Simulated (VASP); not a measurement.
# ReP (P6_3/mmc) in VASP: a series of runs

The runs below take ReP through single point, with PBE.

All numbers are computed with VASP 6.6.1; they aren't measurements. Logs are shortened: lines on timing, memory, paths and dates and some standing lists are left out, and cuts for length are marked.

## (1) The cell of the first run

It takes space group P6_3/mmc (No. 194, hexagonal). The conventional cell has a = 3.862 Å, b = 3.862 Å, c = 5.122 Å, α = 90.00°, β = 90.00°, γ = 120.00°. Re (site symmetry -3m) has 2 Re at 2.56 Å and 6 P at 2.57 Å within 3.4 Å. P (site symmetry -6m2) has 6 Re at 2.57 Å and 6 P at 3.40 Å within 3.4 Å.

## (2) Single point, PBE (16.54 Å³/atom)

INCAR

```
SYSTEM = ReP
ALGO = Fast ; EDIFF = 1E-6
ENCUT = 520 ; GGA = PE
ISIF = 2 ; ISMEAR = 0
LASPH = .True. ; LCHARG = .False.
LREAL = .False. ; LWAVE = .False.
NBANDS = 20 ; NELM = 80
PREC = Accurate ; SIGMA = 0.05
```

KPOINTS

```
k-points
0
Gamma
  10 10 8
  0 0 0
```

POSCAR

```
ReP
1.0
    3.8616844285      0.0000000000      0.0000000000
   -1.9308422143      3.3443168165      0.0000000000
    0.0000000000      0.0000000000      5.1222881671
Re P
2 2
Direct
    0.0000000000      0.0000000000      0.0000000000
    0.0000000000      0.0000000000      0.5000000000
    0.3333333333      0.6666666667      0.2500000000
    0.6666666667      0.3333333333      0.7500000000
```

Potentials or basis: VASP PAW PBE potentials, release 64 (Re, P).

Started as:

```bash
$ cat potpaw_PBE.64/Re/POTCAR potpaw_PBE.64/P/POTCAR > POTCAR
$ mpirun -np 1 vasp_std > vasp.out
```

OUTCAR:

```text
SYSTEM = ReP
   EDIFF = 1E-6
   ENCUT = 520
   GGA = PE
   ISIF = 2
   ISMEAR = 0
   LASPH = .True.
   LREAL = .False.
   NELM = 80
   PREC = Accurate

 ion  position               nearest neighbor table
   1  0.000  0.000  0.000-   2 2.56   2 2.56   4 2.57   3 2.57   4 2.57   3 2.57   4 2.57   3 2.57

   2  0.000  0.000  0.500-   1 2.56   1 2.56   4 2.57   3 2.57   4 2.57   3 2.57   4 2.57   3 2.57

   3  0.333  0.667  0.250-   1 2.57   2 2.57   1 2.57   2 2.57   1 2.57   2 2.57
   4  0.667  0.333  0.750-   1 2.57   2 2.57   1 2.57   2 2.57   1 2.57   2 2.57

  LATTYP: Found a hexagonal cell.
 ALAT       =     3.8616844285
 C/A-ratio  =     1.3264388279

  Lattice vectors:

 A1 = (   3.8616844285,   0.0000000000,   0.0000000000)
 A2 = (  -1.9308422143,   3.3443168165,   0.0000000000)
 A3 = (   0.0000000000,   0.0000000000,   5.1222881671)

Analysis of symmetry for initial positions (statically):
=====================================================================
 Subroutine PRICEL returns:
 Original cell was already a primitive cell.

 Routine SETGRP: Setting up the symmetry group for a
 hexagonal supercell.

 Subroutine GETGRP returns: Found 24 space group operations
 (whereof 12 operations were pure point group operations)
 out of a pool of 24 trial point group operations.

The static configuration has the point symmetry D_3d.
 The point group associated with its full space group is D_6h.

Analysis of symmetry for dynamics (positions and initial velocities):
=====================================================================
 Subroutine PRICEL returns:
 Original cell was already a primitive cell.

 Routine SETGRP: Setting up the symmetry group for a
 hexagonal supercell.

 Subroutine GETGRP returns: Found 24 space group operations
 (whereof 12 operations were pure point group operations)
 out of a pool of 24 trial point group operations.

The dynamic configuration has the point symmetry D_3d.
 The point group associated with its full space group is D_6h.

 Subroutine INISYM returns: Found 24 space group operations
 (whereof 12 operations are pure point group operations),
 and found     1 'primitive' translations

----------------------------------------------------------------------------------------

                                     Primitive cell

  volume of cell :      66.1528

  direct lattice vectors                    reciprocal lattice vectors
     3.861684428  0.000000000  0.000000000     0.258954355  0.149507367  0.000000000
    -1.930842214  3.344316817  0.000000000     0.000000000  0.299014733  0.000000000
     0.000000000  0.000000000  5.122288167     0.000000000  0.000000000  0.195225252

  length of vectors
     3.861684428  3.861684429  5.122288167     0.299014733  0.299014733  0.195225252

  position of ions in fractional coordinates (direct lattice)
     0.000000000  0.000000000  0.000000000
     0.000000000  0.000000000  0.500000000
     0.333333333  0.666666667  0.250000000
     0.666666667  0.333333333  0.750000000

  ion indices of the primitive-cell ions
   primitive index   ion index
                 1           1
                 2           2
                 3           3
                 4           4

----------------------------------------------------------------------------------------

 KPOINTS: k-points

Automatic generation of k-mesh.
 Grid dimensions read from file:
 generate k-points for:   10   10    8

 Generating k-lattice:

  Cartesian coordinates                     Fractional coordinates (reciprocal lattice)
     0.025895435  0.014950737  0.000000000     0.100000000  0.000000000  0.000000000
     0.000000000  0.029901473  0.000000000     0.000000000  0.100000000  0.000000000
     0.000000000  0.000000000  0.024403157     0.000000000  0.000000000  0.125000000

  Length of vectors
     0.029901473  0.029901473  0.024403157

  Shift w.r.t. Gamma in fractional coordinates (k-lattice)
     0.000000000  0.000000000  0.000000000

 Subroutine IBZKPT returns following result:
 ===========================================

 Found     70 irreducible k-points:

 Following reciprocal coordinates:
            Coordinates               Weight
  0.000000  0.000000  0.000000      1.000000
  0.100000  0.000000  0.000000      6.000000
  0.200000  0.000000  0.000000      6.000000
  0.300000  0.000000  0.000000      6.000000
  0.400000  0.000000  0.000000      6.000000
  0.500000  0.000000  0.000000      3.000000
[... 16 lines left out ...]
  0.300000  0.100000  0.125000     24.000000
  0.400000  0.100000  0.125000     24.000000
 [... further k-points ...]
   k-points           NKPTS =     70   k-points in BZ     NKDIM =     70   number of bands    NBANDS=     20
   number of dos      NEDOS =    301   number of ions     NIONS =      4
   total plane-waves  NPLWV =  36000
   dimension x,y,z NGX =    30 NGY =   30 NGZ =   40
   dimension x,y,z NGXF=    60 NGYF=   60 NGZF=   80
   ions per type =               2   2
   NGX,Y,Z   is equivalent  to a cutoff of  12.92, 12.92, 12.98 a.u.
   NGXF,Y,Z  is equivalent  to a cutoff of  25.83, 25.83, 25.96 a.u.
 SYSTEM =  ReP
   PREC   = accura    normal or accurate (medium, high low for compatibility)
   ISTART =      0    job   : 0-new  1-cont  2-samecut
   ICHARG =      2    charge: 1-file 2-atom 10-const
   ISPIN  =      1    spin polarized calculation?
   LNONCOLLINEAR =      F non collinear calculations
   LSORBIT =      F    spin-orbit coupling
   LASPH  =      T    aspherical Exc in radial PAW
   ENCUT  =  520.0 eV  38.22 Ry    6.18 a.u.   7.18  7.18  9.52*2*pi/ulx,y,z
   NELM   =     80;   NELMIN=  2; NELMDL= -5     # of ELM steps
   EDIFF  = 0.1E-05   stopping-criterion for ELM
   LREAL  =      F    real-space projection
   EDIFFG = 0.1E-04   stopping-criterion for IOM
   NSW    =      0    number of steps for IOM
   IBRION =     -1    ionic relax: 0-MD 1-quasi-New 2-CG
   NFREE  =      0    steps in history (QN), initial steepest desc. (CG)
   ISIF   =      2    stress and relaxation
   ISYM   =      2    0-nonsym 1-usesym 2-fastsym
   POTIM  = 0.5000    time-step for ionic-motion
   TEBEG  =    0.0;   TEEND  =   0.0 temperature during run
   PSTRESS=    0.0 pullay stress
   NELECT =      24.0000    total number of electrons
   NUPDOWN=      -1.0000    fix difference up-down
   EMIN   =  10.00;   EMAX   =-10.00  energy-range for DOS
   EFERMI =   0.00;   METHOD = LEGACY
   ISMEAR =     0;   SIGMA  =   0.05  broadening in eV -4-tet -1-fermi 0-gaus
   EFERMI_NEDOS =   21; number of points for ismear=-14 and -15
   IALGO  =     68    algorithm
   IMIX   =      4    mixing-type and parameters
     AMIX     =   0.40;   BMIX     =  1.00
     AMIX_MAG =   1.60;   BMIX_MAG =  1.00
  volume/ion in A,a.u.               =      16.54       111.61
  Fermi-wavevector in a.u.,A,eV,Ry     =   1.167605  2.206453 18.548833  1.363301
  Thomas-Fermi vector in A             =   2.304103
   LORBIT       =      0    0 simple, 1 ext, 2 COOP (PROOUT), +10 PAW based schemes
   GGA     = PE    functional components
   LHFCALC =     F    Hartree Fock is set to
   AEXX    =    0.0000 exact exchange contribution
   IVDW    =     0    specifies the selected vdW correction
   LEPSILON=     F    determine dielectric tensor
   LRPA    =     F    only Hartree local field effects (RPA)
 non-spin polarized calculation
 RMM-DIIS sequential band-by-band and
 Gauss-broadening in eV      SIGMA  =   0.05
  energy-cutoff  :      520.00
  volume of cell :       66.15
 maximum number of plane-waves:      1804
 NGX is ok and might be reduce to    30

 number of electron      24.0000001 magnetization

 Free energy of the ion-electron system (eV)
  ---------------------------------------------------
  ext. energy  EPLUGINS =         0.00000000
  ---------------------------------------------------
  free energy    TOTEN  =       -35.11364909 eV

  energy without entropy =      -35.10965003  energy(sigma->0) =      -35.11164956

 E-fermi :   7.3261     XC(G=0): -11.7739

 val. band max:        7.3243248584   @ k =   0.5000   0.0000   0.2500
 cond. band min:       7.3276565432   @ k =   0.5000   0.0000   0.1250
 fundamental gap:      0.0033316848
 Fermi energy:         7.3260545317

 k-point     1 :       0.0000    0.0000    0.0000
  band No.  band energies     occupation
      1      -6.0550      2.00000
      2      -2.3456      2.00000
      3       0.5863      2.00000
      4       1.5914      2.00000
      5       1.5914      2.00000
      6       2.2676      2.00000
[... 12 lines left out ...]
     19      13.3217      0.00000
     20      13.3623      0.00000

 k-point     2 :       0.1000    0.0000    0.0000
  band No.  band energies     occupation
      1      -5.9227      2.00000
      2      -2.5020      2.00000
      3       0.7478      2.00000
      4       1.6324      2.00000
      5       1.8408      2.00000
      6       2.2121      2.00000
[... 12 lines left out ...]
     19      12.9276      0.00000
     20      13.2153      0.00000

 k-point     3 :       0.2000    0.0000    0.0000
  band No.  band energies     occupation
      1      -5.5409      2.00000
      2      -2.8483      2.00000
      3       1.2134      2.00000
      4       1.7188      2.00000
      5       1.9302      2.00000
      6       2.4132      2.00000
[... 12 lines left out ...]
     19      11.9009      0.00000
     20      14.2243      0.00000

 k-point     4 :       0.3000    0.0000    0.0000
  band No.  band energies     occupation
      1      -4.9664      2.00000
      2      -3.1970      2.00000
      3       1.1543      2.00000
      4       1.7702      2.00000
      5       1.9035      2.00000
      6       2.6549      2.00000
[... 429 lines left out ...]
 k-point    23 :       0.3000    0.1000    0.1250
  band No.  band energies     occupation
      1      -4.5108      2.00000
      2      -3.3935      2.00000
      3       0.7438      2.00000
      4       1.7655      2.00000
      5       2.0701      2.00000
      6       2.6441      2.00000
[... 12 lines left out ...]
     19      13.3169      0.00000
     20      14.5607      0.00000

 k-point    24 :       0.4000    0.1000    0.1250
  band No.  band energies     occupation
      1      -4.0150      2.00000
      2      -3.5253      2.00000
      3       0.0387      2.00000
      4       1.7149      2.00000
      5       2.3873      2.00000
      6       2.6404      2.00000
[... 12 lines left out ...]
     19      13.5262      0.00000
     20      14.5548      0.00000

 [... further k-points ...]
[... 5 lines left out ...]
  --------------------------------------------------------------------------------------
  -------------------------------------------------------------------------------------
  Total       -5.0242871     -5.0242871     -5.2717473      0.0000000      0.0000000      0.0000000
  in kB     -121.6849385   -121.6849385   -127.6782624      0.0000000      0.0000000      0.0000000
  external PRESSURE =    -123.6827131 kB  Pullay stress =       0.0000000 kB

 VOLUME and BASIS-vectors are now :
 -----------------------------------------------------------------------------
  energy-cutoff  :      520.00
  volume of cell :       66.15
      direct lattice vectors                 reciprocal lattice vectors
     3.861684428  0.000000000  0.000000000     0.258954355  0.149507367  0.000000000
    -1.930842214  3.344316817  0.000000000     0.000000000  0.299014733  0.000000000
     0.000000000  0.000000000  5.122288167     0.000000000  0.000000000  0.195225252

 POSITION                                       TOTAL-FORCE (eV/Angst)
 -----------------------------------------------------------------------------------
      0.00000      0.00000      0.00000         0.000000      0.000000      0.000000
      0.00000      0.00000      2.56114         0.000000      0.000000      0.000000
     -0.00000      2.22954      1.28057         0.000000      0.000000      0.000000
      1.93084      1.11477      3.84172        -0.000000     -0.000000     -0.000000
 -----------------------------------------------------------------------------------
    total drift:                               -0.000000      0.000000     -0.000000

  FREE ENERGIE OF THE ION-ELECTRON SYSTEM (eV)
  ---------------------------------------------------
  free  energy   TOTEN  =       -35.1136490946 eV

  energy  without entropy=      -35.1096500305  energy(sigma->0) =      -35.11164956
```

Run time: 2.3 min. Hardware: 1 thread of AMD EPYC 9755, shared host; peak memory 0.2 GiB.

What came out:

| Quantity | Value |
| --- | --- |
| Free energy | -35.1136 eV |
| Pressure | -12.4 GPa |
| Band gap on the k mesh | zero (bands 12 and 13 overlap by 1.12 eV) |

Caveat: the cell stands under tension; spin-orbit coupling is left out, which moves the levels of the heavy elements.

## (3) Single point, PBE (17.00 Å³/atom)

This run uses another cell than the first one, of 17.00 Å³/atom.

INCAR

```
PREC     = Accurate       # precision mode
ENCUT    = 520            # plane-wave cutoff, eV
EDIFF    = 1E-7           # SCF threshold, eV
ISMEAR   = 0              # smearing method
SIGMA    = 0.05           # smearing width, eV
LREAL    = False          # projectors in reciprocal space
LASPH    = True           # aspherical terms in the spheres
NELM     = 80             # most SCF steps
ALGO     = Fast           # electronic algorithm
ISIF     = 2              # what is computed and relaxed
LWAVE    = False          # write WAVECAR
LCHARG   = False          # write CHGCAR
GGA      = PE             # functional
NBANDS   = 20             # bands
```

KPOINTS

```
Automatic mesh
0
Gamma
  10 10 8
```

POSCAR

```
ReP
1.0
    3.9085127475      0.0000000000      0.0000000000
   -1.9542563738      3.3848713303      0.0000000000
    0.0000000000      0.0000000000      5.1404768901
Re P
2 2
Direct
    0.0000000000      0.0000000000      0.0000000000
    0.0000000000      0.0000000000      0.5000000000
    0.3333333333      0.6666666667      0.2500000000
    0.6666666667      0.3333333333      0.7500000000
```

Potentials or basis: VASP PAW PBE potentials, release 64 (Re, P).

Started as:

```bash
$ cat potpaw_PBE.64/Re/POTCAR potpaw_PBE.64/P/POTCAR > POTCAR
$ mpirun -np 1 vasp_std > vasp.out
```

Run time: 2.5 min. Hardware: 1 thread of AMD EPYC 9755, shared host; peak memory 0.21 GiB.

It converged, with:

- Free energy: -34.9485 eV
- Pressure: -16.4 GPa
- Band gap on the k mesh: zero (bands 12 and 13 overlap by 1.13 eV)

Stress tensor (GPa, compression positive):
```
-16.25   0.00   0.00
  0.00 -16.25   0.00
  0.00   0.00 -16.83
```

Levels at points of the mesh, in eV from the Fermi level:
| k point | band 10 | band 11 | band 12 | band 13 | band 14 | band 15 |
| --- | --- | --- | --- | --- | --- | --- |
| (0.00, 0.00, 0.00) | -1.43 | -0.65 | -0.65 | 0.96 | 1.78 | 1.78 |
| (0.50, 0.00, 0.00) | -1.64 | -1.00 | 0.00 | 0.26 | 1.27 | 1.69 |
| (0.00, 0.00, 0.50) | -1.59 | -1.59 | -1.59 | -0.69 | -0.69 | 3.73 |
| (0.50, 0.00, 0.50) | -1.45 | -0.52 | -0.52 | -0.35 | -0.35 | 2.06 |

Caveat: the cell stands under tension; spin-orbit coupling is left out, which moves the levels of the heavy elements.

(Part 1 of 2 ends here.)
